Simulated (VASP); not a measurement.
A run of VASP 6.6.1:

The input INCAR:

```
ALGO = Normal
EDIFF = 1E-6
ENCUT = 520
GGA = PE
ISIF = 2
ISMEAR = 0
ISPIN = 2
LASPH = True
LCHARG = False
LDAU = True
LDAUJ = 0 0
LDAUL = 3 -1
LDAUPRINT = 1
LDAUTYPE = 2
LDAUU = 6 0
LMAXMIX = 6
LORBIT = 11
LREAL = False
LWAVE = False
MAGMOM = 7.63 0.07 0.07 0.07
NBANDS = 38
NELM = 150
PREC = Accurate
SIGMA = 0.05
```

File KPOINTS:

```
k-points
0
Gamma
  6 6 6
```

Contents of POSCAR:

```
EuZn3
1.0
    4.4128504548      0.0000000000      0.0000000000
    0.0000000000      4.4128504548      0.0000000000
    0.0000000000      0.0000000000      4.4128504548
Eu Zn
1 3
Direct
    0.0000000000      0.0000000000      0.0000000000
    0.0000000000      0.5000000000      0.5000000000
    0.5000000000      0.5000000000      0.0000000000
    0.5000000000      0.0000000000      0.5000000000
```

Potentials or basis: VASP PAW PBE potentials, release 64 (Eu, Zn).

The run is started by

```bash
$ cat potpaw_PBE.64/Eu/POTCAR potpaw_PBE.64/Zn/POTCAR > POTCAR
$ mpirun -np 1 vasp_std > vasp.out
```

Hardware: 1 thread of Intel(R) Xeon(R) 6975P-C (Granite Rapids) (shared host).

Problem. Estimate the wall time of this run.

Solution. Wall time 98 s on 1 thread of Intel(R) Xeon(R) 6975P-C (Granite Rapids), with other jobs on the host, peak memory 0.3 GiB. Counts: scf iterations 18, k points 20.
